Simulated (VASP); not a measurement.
# Mo (Im-3m) in VASP: single point with PBE

Aim: the single point of Mo with PBE.

All numbers are computed with VASP 6.6.1; they aren't measurements. Logs are shortened: lines on timing, memory, paths and dates and some standing lists are left out, and cuts for length are marked.

## 1. The cell of the first run

Symmetry: Im-3m, No. 229, cubic system. The conventional cell has a = 3.160 Å, b = 3.160 Å, c = 3.160 Å, α = 90.00°, β = 90.00°, γ = 90.00°. Within 3.6 Å of Mo (site symmetry m-3m) lie 14 Mo at 2.74 to 3.16 Å.

## 2. Single point, PBE

File INCAR:

```
SYSTEM = Mo
ALGO     = Normal         ! electronic algorithm
EDIFF    = 1E-6           ! SCF threshold, eV
ENCUT    = 500            ! plane-wave cutoff, eV
GGA      = PE             ! functional
GGA_COMPAT= .False.      
ISIF     = 2              ! what is computed and relaxed
ISMEAR   = 0              ! smearing method
LASPH    = .True.         ! aspherical terms in the spheres
LCHARG   = .True.         ! write CHGCAR
LELF     = .True.         ! ELF
LREAL    = .False.        ! projectors in reciprocal space
LVHAR    = .True.       
LWAVE    = .False.        ! write WAVECAR
NBANDS   = 13             ! bands
NELM     = 120            ! most SCF steps
PREC     = Accurate       ! precision mode
SIGMA    = 0.1            ! smearing width, eV
```

File KPOINTS:

```
k-points
0
Gamma
  18 18 18
  0 0 0
```

File POSCAR:

```
Mo
1.0
   -1.5802005317      1.5802005317      1.5802005317
    1.5802005317     -1.5802005317      1.5802005317
    1.5802005317      1.5802005317     -1.5802005317
Mo
1
Direct
    0.0000000000      0.0000000000      0.0000000000
```

Potentials or basis: VASP PAW PBE potentials, release 64 (Mo_sv).

Run with:

```bash
cat potpaw_PBE.64/Mo_sv/POTCAR > POTCAR
mpirun -np 1 vasp_std > vasp.out
```

OUTCAR:

```text
SYSTEM = Mo
   EDIFF = 1E-6
   ENCUT = 500
   GGA = PE
   ISIF = 2
   ISMEAR = 0
   LASPH = .True.
   LREAL = .False.
   NELM = 120
   PREC = Accurate

 ion  position               nearest neighbor table
   1  0.000  0.000  0.000-

  LATTYP: Found a body centered cubic cell.
 ALAT       =     3.1604010634

  Lattice vectors:

 A1 = (  -1.5802005317,   1.5802005317,   1.5802005317)
 A2 = (   1.5802005317,  -1.5802005317,   1.5802005317)
 A3 = (   1.5802005317,   1.5802005317,  -1.5802005317)

Analysis of symmetry for initial positions (statically):
=====================================================================
 Subroutine PRICEL returns:
 Original cell was already a primitive cell.

 Routine SETGRP: Setting up the symmetry group for a
 body centered cubic supercell.

 Subroutine GETGRP returns: Found 48 space group operations
 (whereof 48 operations were pure point group operations)
 out of a pool of 48 trial point group operations.

The static configuration has the point symmetry O_h .

Analysis of symmetry for dynamics (positions and initial velocities):
=====================================================================
 Subroutine PRICEL returns:
 Original cell was already a primitive cell.

 Routine SETGRP: Setting up the symmetry group for a
 body centered cubic supercell.

 Subroutine GETGRP returns: Found 48 space group operations
 (whereof 48 operations were pure point group operations)
 out of a pool of 48 trial point group operations.

The dynamic configuration has the point symmetry O_h .

 Subroutine INISYM returns: Found 48 space group operations
 (whereof 48 operations are pure point group operations),
 and found     1 'primitive' translations

----------------------------------------------------------------------------------------

                                     Primitive cell

  volume of cell :      15.7833

  direct lattice vectors                    reciprocal lattice vectors
    -1.580200532  1.580200532  1.580200532     0.000000000  0.316415537  0.316415537
     1.580200532 -1.580200532  1.580200532     0.316415537  0.000000000  0.316415537
     1.580200532  1.580200532 -1.580200532     0.316415537  0.316415537  0.000000000

  length of vectors
     2.736987607  2.736987607  2.736987607     0.447479144  0.447479144  0.447479144

  position of ions in fractional coordinates (direct lattice)
     0.000000000  0.000000000  0.000000000

  ion indices of the primitive-cell ions
   primitive index   ion index
                 1           1

----------------------------------------------------------------------------------------

 KPOINTS: k-points

Automatic generation of k-mesh.
 Grid dimensions read from file:
 generate k-points for:   18   18   18

 Generating k-lattice:

  Cartesian coordinates                     Fractional coordinates (reciprocal lattice)
     0.000000000  0.017578641  0.017578641     0.055555556  0.000000000  0.000000000
     0.017578641  0.000000000  0.017578641     0.000000000  0.055555556  0.000000000
     0.017578641  0.017578641  0.000000000     0.000000000  0.000000000  0.055555556

  Length of vectors
     0.024859952  0.024859952  0.024859952

  Shift w.r.t. Gamma in fractional coordinates (k-lattice)
     0.000000000  0.000000000  0.000000000

 Subroutine IBZKPT returns following result:
 ===========================================

 Found    195 irreducible k-points:

 Following reciprocal coordinates:
            Coordinates               Weight
  0.000000  0.000000  0.000000      1.000000
  0.055556  0.000000  0.000000     12.000000
  0.111111  0.000000  0.000000     12.000000
  0.166667  0.000000  0.000000     12.000000
  0.222222  0.000000  0.000000     12.000000
  0.277778  0.000000  0.000000     12.000000
[... 16 lines left out ...]
  0.333333  0.111111  0.000000     48.000000
  0.388889  0.111111  0.000000     48.000000
 [... further k-points ...]
   k-points           NKPTS =    195   k-points in BZ     NKDIM =    195   number of bands    NBANDS=     13
   number of dos      NEDOS =    301   number of ions     NIONS =      1
   total plane-waves  NPLWV =   8000
   dimension x,y,z NGX =    20 NGY =   20 NGZ =   20
   dimension x,y,z NGXF=    40 NGYF=   40 NGZF=   40
   ions per type =               1
   NGX,Y,Z   is equivalent  to a cutoff of  12.15, 12.15, 12.15 a.u.
   NGXF,Y,Z  is equivalent  to a cutoff of  24.30, 24.30, 24.30 a.u.
 SYSTEM =  Mo
   PREC   = accura    normal or accurate (medium, high low for compatibility)
   ISTART =      0    job   : 0-new  1-cont  2-samecut
   ICHARG =      2    charge: 1-file 2-atom 10-const
   ISPIN  =      1    spin polarized calculation?
   LNONCOLLINEAR =      F non collinear calculations
   LSORBIT =      F    spin-orbit coupling
   LASPH  =      T    aspherical Exc in radial PAW
   ENCUT  =  500.0 eV  36.75 Ry    6.06 a.u.   4.99  4.99  4.99*2*pi/ulx,y,z
   NELM   =    120;   NELMIN=  2; NELMDL= -5     # of ELM steps
   EDIFF  = 0.1E-05   stopping-criterion for ELM
   LREAL  =      F    real-space projection
   EDIFFG = 0.1E-04   stopping-criterion for IOM
   NSW    =      0    number of steps for IOM
   IBRION =     -1    ionic relax: 0-MD 1-quasi-New 2-CG
   NFREE  =      0    steps in history (QN), initial steepest desc. (CG)
   ISIF   =      2    stress and relaxation
   ISYM   =      2    0-nonsym 1-usesym 2-fastsym
   POTIM  = 0.5000    time-step for ionic-motion
   TEBEG  =    0.0;   TEEND  =   0.0 temperature during run
   PSTRESS=    0.0 pullay stress
   NELECT =      14.0000    total number of electrons
   NUPDOWN=      -1.0000    fix difference up-down
   EMIN   =  10.00;   EMAX   =-10.00  energy-range for DOS
   EFERMI =   0.00;   METHOD = LEGACY
   ISMEAR =     0;   SIGMA  =   0.10  broadening in eV -4-tet -1-fermi 0-gaus
   EFERMI_NEDOS =   21; number of points for ismear=-14 and -15
   IALGO  =     38    algorithm
   IMIX   =      4    mixing-type and parameters
     AMIX     =   0.40;   BMIX     =  1.00
     AMIX_MAG =   1.60;   BMIX_MAG =  1.00
  volume/ion in A,a.u.               =      15.78       106.51
  Fermi-wavevector in a.u.,A,eV,Ry     =   1.572963  2.972470 33.663727  2.474214
  Thomas-Fermi vector in A             =   2.674319
   LORBIT       =      0    0 simple, 1 ext, 2 COOP (PROOUT), +10 PAW based schemes
   GGA     = PE    functional components
   LHFCALC =     F    Hartree Fock is set to
   AEXX    =    0.0000 exact exchange contribution
   IVDW    =     0    specifies the selected vdW correction
   LEPSILON=     F    determine dielectric tensor
   LRPA    =     F    only Hartree local field effects (RPA)
 non-spin polarized calculation
 Gauss-broadening in eV      SIGMA  =   0.10
  energy-cutoff  :      500.00
  volume of cell :       15.78
 maximum number of plane-waves:       418
   NGX =  9   NGY =  9   NGZ =  9

 number of electron      14.0000004 magnetization

 Free energy of the ion-electron system (eV)
  ---------------------------------------------------
  ext. energy  EPLUGINS =         0.00000000
  ---------------------------------------------------
  free energy    TOTEN  =       -10.93494273 eV

  energy without entropy =      -10.93229109  energy(sigma->0) =      -10.93361691

 E-fermi :  12.4563     XC(G=0): -13.3361

 val. band max:       12.4367438118   @ k =   0.3889   0.1111   0.0000
 cond. band min:      12.4600098477   @ k =  -0.3889   0.4444   0.2778
 fundamental gap:      0.0232660358
 Fermi energy:        12.4562715509

 k-point     1 :       0.0000    0.0000    0.0000
  band No.  band energies     occupation
      1     -48.8410      2.00000
      2     -22.1293      2.00000
      3     -22.1293      2.00000
      4     -22.1293      2.00000
      5       5.2350      2.00000
      6      11.0932      2.00000
      7      11.0932      2.00000
      8      11.0932      2.00000
      9      14.0833      0.00000
     10      14.0833      0.00000
     11      27.2560      0.00000
     12      27.2560      0.00000
     13      27.2560      0.00000

 k-point     2 :       0.0556    0.0000    0.0000
  band No.  band energies     occupation
      1     -48.8335      2.00000
      2     -22.1731      2.00000
      3     -22.1428      2.00000
      4     -22.1296      2.00000
      5       5.3707      2.00000
      6      11.0167      2.00000
      7      11.0811      2.00000
      8      11.2198      2.00000
      9      13.9695      0.00000
     10      14.0852      0.00000
     11      27.3579      0.00000
     12      27.4843      0.00000
     13      27.5222      0.00000

 k-point     3 :       0.1111    0.0000    0.0000
  band No.  band energies     occupation
      1     -48.8119      2.00000
      2     -22.2982      2.00000
      3     -22.1816      2.00000
      4     -22.1305      2.00000
      5       5.7585      2.00000
      6      10.8043      2.00000
      7      11.0275      2.00000
      8      11.5944      2.00000
      9      13.7182      0.00000
     10      14.0961      0.00000
     11      27.6005      0.00000
     12      28.1497      0.00000
     13      28.1819      0.00000
[... 305 lines left out ...]
 k-point    23 :       0.3333    0.1111    0.0000
  band No.  band energies     occupation
      1     -48.6077      2.00000
      2     -23.3085      2.00000
      3     -22.5552      2.00000
      4     -22.1972      2.00000
      5       7.7125      2.00000
      6       9.3631      2.00000
      7      11.8109      2.00000
      8      13.8641      0.00000
      9      14.8552      0.00000
     10      16.8927      0.00000
     11      25.0003      0.00000
     12      25.8367      0.00000
     13      30.2230      0.00000

 k-point    24 :       0.3889    0.1111    0.0000
  band No.  band energies     occupation
      1     -48.5865      2.00000
      2     -23.4028      2.00000
      3     -22.6004      2.00000
      4     -22.1991      2.00000
      5       7.5805      2.00000
      6       9.2374      2.00000
      7      12.4367      1.21758
      8      13.9834      0.00000
      9      15.1021      0.00000
     10      17.7582      0.00000
     11      24.0230      0.00000
     12      25.1834      0.00000
     13      29.3168      0.00000

 [... further k-points ...]

------------------------ aborting loop because EDIFF is reached ----------------------------------------

  FORCE on cell =-STRESS in cart. coord.  units (eV):
  Direction    XX          YY          ZZ          XY          YZ          ZX
  --------------------------------------------------------------------------------------
  -------------------------------------------------------------------------------------
  Total        0.0535381      0.0535381      0.0535381      0.0000000     -0.0000000      0.0000000
  in kB        5.4347144      5.4347144      5.4347144      0.0000000     -0.0000000      0.0000000
  external PRESSURE =       5.4347144 kB  Pullay stress =       0.0000000 kB

 VOLUME and BASIS-vectors are now :
 -----------------------------------------------------------------------------
  energy-cutoff  :      500.00
  volume of cell :       15.78
      direct lattice vectors                 reciprocal lattice vectors
    -1.580200532  1.580200532  1.580200532     0.000000000  0.316415537  0.316415537
     1.580200532 -1.580200532  1.580200532     0.316415537  0.000000000  0.316415537
     1.580200532  1.580200532 -1.580200532     0.316415537  0.316415537  0.000000000

 POSITION                                       TOTAL-FORCE (eV/Angst)
 -----------------------------------------------------------------------------------
      0.00000      0.00000      0.00000        -0.000000     -0.000000     -0.000000
 -----------------------------------------------------------------------------------
    total drift:                                0.000000     -0.000000      0.000000

  FREE ENERGIE OF THE ION-ELECTRON SYSTEM (eV)
  ---------------------------------------------------
  free  energy   TOTEN  =       -10.9349427307 eV

  energy  without entropy=      -10.9322910869  energy(sigma->0) =      -10.93361691
```

Run time: 25 s. Hardware: 1 thread of Intel Xeon (Emerald Rapids), shared host; peak memory 0.15 GiB.

What came out:

```yaml
Free_energy: -10.9349 eV
Pressure: 0.5 GPa
Band_gap_on_the_k_mesh: zero (bands 7 and 8 overlap by 5.27 eV)
```

The gap in the log of VASP goes by the Fermi energy; the results here count the filled bands.